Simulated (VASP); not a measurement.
# TiCo (Pm-3m) in VASP: a series of runs, part 2 of 2

VASP 6.6.1. Earlier steps stand in the parts before.

## (5) Relaxation of cell and atoms, PBEsol, collinear spin, ferromagnetic start

This run uses another cell than the first one, of 13.51 Å³/atom, 1.068 times its volume.

The input, INCAR:

```
SYSTEM = TiCo
ALGO     = Normal         ! electronic algorithm
EDIFF    = 1E-7           ! SCF threshold, eV
EDIFFG   = -0.05          ! ionic threshold
ENCUT    = 600            ! plane-wave cutoff, eV
GGA      = PS             ! functional
GGA_COMPAT= .FALSE.      
IBRION   = 2              ! ionic algorithm
ISIF     = 3              ! what is computed and relaxed
ISMEAR   = 0              ! smearing method
ISPIN    = 2              ! spin polarisation
LASPH    = .TRUE.         ! aspherical terms in the spheres
LCHARG   = .FALSE.        ! write CHGCAR
LMAXMIX  = 4              ! l up to which the mixer works
LORBIT   = 11             ! projections on sites
LREAL    = .FALSE.        ! projectors in reciprocal space
LWAVE    = .FALSE.        ! write WAVECAR
MAGMOM   = 0 0.44         ! initial moments
NELM     = 200            ! most SCF steps
NELMIN   = 4            
NSW      = 80             ! ionic steps
PREC     = Accurate       ! precision mode
SIGMA    = 0.1            ! smearing width, eV
```

The input, KPOINTS:

```
k-points
0
G
  6 6 6
  0 0 0
```

The input, POSCAR:

```
TiCo
1.0
    3.0004858175      0.0000000000      0.0000000000
    0.0000000000      3.0004858175      0.0000000000
    0.0000000000      0.0000000000      3.0004858175
Ti Co
1 1
Direct
    0.5000000000      0.5000000000      0.5000000000
    0.0000000000      0.0000000000      0.0000000000
```

Potentials or basis: VASP PAW PBE potentials, release 64 (Ti_sv, Co_sv).

Run with:

```console
> cat potpaw_PBE.64/Ti_sv/POTCAR potpaw_PBE.64/Co_sv/POTCAR > POTCAR
> mpirun -np 1 vasp_std > vasp.out
```

OUTCAR:

```text
SYSTEM = TiCo
   EDIFF = 1E-7
   EDIFFG = -0.05
   ENCUT = 600
   GGA = PS
   IBRION = 2
   ISIF = 3
   ISMEAR = 0
   ISPIN = 2
   LASPH = .TRUE.
   LORBIT = 11
   LREAL = .FALSE.
   NELM = 200
   NELMIN = 4
   NSW = 80
   PREC = Accurate

 ion  position               nearest neighbor table
   1  0.500  0.500  0.500-   2 2.60   2 2.60   2 2.60   2 2.60   2 2.60   2 2.60   2 2.60   2 2.60

   2  0.000  0.000  0.000-   1 2.60   1 2.60   1 2.60   1 2.60   1 2.60   1 2.60   1 2.60   1 2.60

  LATTYP: Found a simple cubic cell.
 ALAT       =     3.0004858175

  Lattice vectors:

 A1 = (   3.0004858175,   0.0000000000,   0.0000000000)
 A2 = (   0.0000000000,   3.0004858175,   0.0000000000)
 A3 = (   0.0000000000,   0.0000000000,   3.0004858175)

Analysis of symmetry for initial positions (statically):
=====================================================================
 Subroutine PRICEL returns:
 Original cell was already a primitive cell.

 Routine SETGRP: Setting up the symmetry group for a
 simple cubic supercell.

 Subroutine GETGRP returns: Found 48 space group operations
 (whereof 48 operations were pure point group operations)
 out of a pool of 48 trial point group operations.

The static configuration has the point symmetry O_h .

Analysis of symmetry for dynamics (positions and initial velocities):
=====================================================================
 Subroutine PRICEL returns:
 Original cell was already a primitive cell.

 Routine SETGRP: Setting up the symmetry group for a
 simple cubic supercell.

 Subroutine GETGRP returns: Found 48 space group operations
 (whereof 48 operations were pure point group operations)
 out of a pool of 48 trial point group operations.

The dynamic configuration has the point symmetry O_h .

Analysis of structural, dynamic, and magnetic symmetry:
=====================================================================
 Subroutine PRICEL returns:
 Original cell was already a primitive cell.

 Routine SETGRP: Setting up the symmetry group for a
 simple cubic supercell.

 Subroutine GETGRP returns: Found 48 space group operations
 (whereof 48 operations were pure point group operations)
 out of a pool of 48 trial point group operations.

The overall configuration has the point symmetry O_h .

 Subroutine INISYM returns: Found 48 space group operations
 (whereof 48 operations are pure point group operations),
 and found     1 'primitive' translations

----------------------------------------------------------------------------------------

                                     Primitive cell

  volume of cell :      27.0131

  direct lattice vectors                    reciprocal lattice vectors
     3.000485817  0.000000000  0.000000000     0.333279362  0.000000000  0.000000000
     0.000000000  3.000485817  0.000000000     0.000000000  0.333279362  0.000000000
     0.000000000  0.000000000  3.000485817     0.000000000  0.000000000  0.333279362

  length of vectors
     3.000485817  3.000485817  3.000485817     0.333279362  0.333279362  0.333279362

  position of ions in fractional coordinates (direct lattice)
[... 57 lines left out ...]
   number of dos      NEDOS =    301   number of ions     NIONS =      2
   total plane-waves  NPLWV =  13824
   dimension x,y,z NGX =    24 NGY =   24 NGZ =   24
   dimension x,y,z NGXF=    48 NGYF=   48 NGZF=   48
   ions per type =               1   1
   NGX,Y,Z   is equivalent  to a cutoff of  13.30, 13.30, 13.30 a.u.
   NGXF,Y,Z  is equivalent  to a cutoff of  26.60, 26.60, 26.60 a.u.
 SYSTEM =  TiCo
   PREC   = accura    normal or accurate (medium, high low for compatibility)
   ISTART =      0    job   : 0-new  1-cont  2-samecut
   ICHARG =      2    charge: 1-file 2-atom 10-const
   ISPIN  =      2    spin polarized calculation?
   LNONCOLLINEAR =      F non collinear calculations
   LSORBIT =      F    spin-orbit coupling
   LASPH  =      T    aspherical Exc in radial PAW
   ENCUT  =  600.0 eV  44.10 Ry    6.64 a.u.   5.99  5.99  5.99*2*pi/ulx,y,z
   NELM   =    200;   NELMIN=  4; NELMDL= -5     # of ELM steps
   EDIFF  = 0.1E-06   stopping-criterion for ELM
   LREAL  =      F    real-space projection
   EDIFFG = -.5E-01   stopping-criterion for IOM
   NSW    =     80    number of steps for IOM
   IBRION =      2    ionic relax: 0-MD 1-quasi-New 2-CG
   NFREE  =      1    steps in history (QN), initial steepest desc. (CG)
   ISIF   =      3    stress and relaxation
   ISYM   =      2    0-nonsym 1-usesym 2-fastsym
   POTIM  = 0.5000    time-step for ionic-motion
   TEBEG  =    0.0;   TEEND  =   0.0 temperature during run
   PSTRESS=    0.0 pullay stress
   NELECT =      29.0000    total number of electrons
   NUPDOWN=      -1.0000    fix difference up-down
   EMIN   =  10.00;   EMAX   =-10.00  energy-range for DOS
   EFERMI =   0.00;   METHOD = LEGACY
   ISMEAR =     0;   SIGMA  =   0.10  broadening in eV -4-tet -1-fermi 0-gaus
   EFERMI_NEDOS =   21; number of points for ismear=-14 and -15
   IALGO  =     38    algorithm
   IMIX   =      4    mixing-type and parameters
     AMIX     =   0.40;   BMIX     =  1.00
     AMIX_MAG =   1.60;   BMIX_MAG =  1.00
  volume/ion in A,a.u.               =      13.51        91.15
  Fermi-wavevector in a.u.,A,eV,Ry     =   1.676290  3.167729 38.231683  2.809949
  Thomas-Fermi vector in A             =   2.760759
   LORBIT       =     11    0 simple, 1 ext, 2 COOP (PROOUT), +10 PAW based schemes
   GGA     = PS    functional components
   LHFCALC =     F    Hartree Fock is set to
   AEXX    =    0.0000 exact exchange contribution
   IVDW    =     0    specifies the selected vdW correction
   LEPSILON=     F    determine dielectric tensor
   LRPA    =     F    only Hartree local field effects (RPA)
 conjugate gradient relaxation of ions
 spin polarized calculation
 Gauss-broadening in eV      SIGMA  =   0.10
  energy-cutoff  :      600.00
  volume of cell :       27.01
 maximum number of plane-waves:       922
 NGX is ok and might be reduce to    24
   NGX = 11   NGY = 11   NGZ = 11

--------------------------------------- Ionic step        1  -------------------------------------------

 number of electron      28.9999992 magnetization       0.2821002

 Free energy of the ion-electron system (eV)
  ---------------------------------------------------
  ext. energy  EPLUGINS =         0.00000000
  ---------------------------------------------------
  free energy    TOTEN  =       -16.91766033 eV

  energy without entropy =      -16.90494127  energy(sigma->0) =      -16.91130080

------------------------ aborting loop because EDIFF is reached ----------------------------------------

  FORCE on cell =-STRESS in cart. coord.  units (eV):
  Direction    XX          YY          ZZ          XY          YZ          ZX
  --------------------------------------------------------------------------------------
  -------------------------------------------------------------------------------------
  Total       -2.1366952     -2.1366952     -2.1366952      0.0000000     -0.0000000      0.0000000
  in kB     -126.7297021   -126.7297021   -126.7297021      0.0000000     -0.0000000      0.0000000
  external PRESSURE =    -126.7297021 kB  Pullay stress =       0.0000000 kB
[... 63 lines left out ...]
 number of electron      29.0000024 magnetization      -0.0007415

 number of electron      29.0000024 magnetization       0.0003297

 Free energy of the ion-electron system (eV)
  ---------------------------------------------------
  ext. energy  EPLUGINS =         0.00000000
  ---------------------------------------------------
  free energy    TOTEN  =       -16.95049788 eV

  energy without entropy =      -16.94153537  energy(sigma->0) =      -16.94601663

 E-fermi :  11.1882     XC(G=0): -13.2668

 val. band max:       11.1359082333   @ k =   0.5000   0.1667   0.0000
 cond. band min:      11.2198762185   @ k =   0.5000   0.3333   0.3333
 fundamental gap:      0.0839679851
 Fermi energy:        11.1881536084

 spin component 1

 k-point     1 :       0.0000    0.0000    0.0000
  band No.  band energies     occupation
      1     -83.5582      1.00000
      2     -46.9677      1.00000
      3     -46.9677      1.00000
      4     -46.9677      1.00000
      5     -45.6425      1.00000
      6     -21.8124      1.00000
[... 396 lines left out ...]
      4     -46.9922      1.00000
      5     -45.5264      1.00000
      6     -22.0893      1.00000
[... 10 lines left out ...]
     17      14.6011      0.00000
     18      14.6011      0.00000
 Fermi energy:        11.1881536084

 spin component 2

 k-point     1 :       0.0000    0.0000    0.0000
  band No.  band energies     occupation
      1     -83.5577      1.00000
      2     -46.9673      1.00000
      3     -46.9673      1.00000
      4     -46.9673      1.00000
      5     -45.6425      1.00000
      6     -21.8124      1.00000
[... 438 lines left out ...]
  FREE ENERGIE OF THE ION-ELECTRON SYSTEM (eV)
  ---------------------------------------------------
  free  energy   TOTEN  =       -16.9504978813 eV

  energy  without entropy=      -16.9415353689  energy(sigma->0) =      -16.94601663

 reached required accuracy - stopping structural energy minimisation

 total charge

# of ion       s       p       d       tot
------------------------------------------
    1        2.262   6.206   1.896  10.365
    2        2.284   6.107   6.764  15.155
--------------------------------------------------
tot          4.546  12.314   8.660  25.520

 magnetization (x)

# of ion       s       p       d       tot
------------------------------------------
    1       -0.000  -0.000  -0.000  -0.000
    2        0.000  -0.000   0.000   0.000
--------------------------------------------------
tot          0.000  -0.000   0.000   0.000
```

It took 43 s on 1 thread of Intel Xeon 6975P-C (Granite Rapids), shared host; peak memory 0.16 GiB.

What came out:

```yaml
Free_energy: -16.9505 eV
Relaxed_volume: 12.58 Å³/atom
Relaxed_cell: a = 2.930 Å, b = 2.930 Å, c = 2.930 Å, α = 90.00°, β = 90.00°, γ = 90.00°
Space_group_after_relaxing_to_0.05_Å: Pm-3m (No. 221)
Energy_gained_by_relaxing: 16.4 meV/atom
Ionic_steps: 3
Pressure_after_relaxing: -0.1 GPa
Net_moment: 0.00 μB per cell
Valence_electrons_inside_the_program's_atomic_spheres: Ti 10.37; Co 15.15
```

Step by step:
| step | energy change (eV) | largest force (eV/Å) | pressure (GPa) | volume (Å³) |
| --- | --- | --- | --- | --- |
| 1 | 0.0000 | 0.0000 | -12.67 | 27.01 |
| 2 | 0.0461 | 0.0000 | 21.00 | 23.05 |
| 3 | -0.0328 | 0.0000 | -0.06 | 25.15 |

Final structure:
```
Ti Co
1.0
     2.92999    0.00000    0.00000
     0.00000    2.92999    0.00000
     0.00000    0.00000    2.92999
Ti Co
1 1
Direct
  0.50000 0.50000 0.50000
  0.00000 0.00000 0.00000
```

Caveat: the PAW data sets were made with another functional, which shifts forces and pressure a little.

## (6) Summary

```tsv
task	potentials or basis	cell	cutoff (eV)	second run	gap on the mesh (eV)	pressure (GPa)	moment (μB)	relaxed volume (Å³/atom)
single point	VASP PAW PBE potentials, release 64 (Ti_sv, Co)	a = 2.935 Å, 2 atoms	520	-	none	-0.5	0.17	-
single point	VASP PAW PBE potentials, release 64 (Ti_sv, Co)	a = 3.000 Å, 2 atoms	520	-	none	-11.5	0.24	-
relaxation of cell and atoms	VASP PAW PBE potentials, release 64 (Ti_sv, Co)	relaxed from a = 3.000 Å, 2 atoms	600	-	none	-0.3	0.00	12.63
relaxation of cell and atoms	VASP PAW PBE potentials, release 64 (Ti_sv, Co_sv)	relaxed from a = 3.000 Å, 2 atoms	600	valence_matched	none	-0.1	0.00	12.58
```

Alike in all rows: level PBEsol; spin collinear, ferromagnetic start; k mesh 6 × 6 × 6; smearing gaussian 0.1 eV.

Caveats: the PAW data sets were made with another functional, which shifts forces and pressure a little.

Total energies depend on the potentials used, so only differences within one code and one set of settings carry meaning.
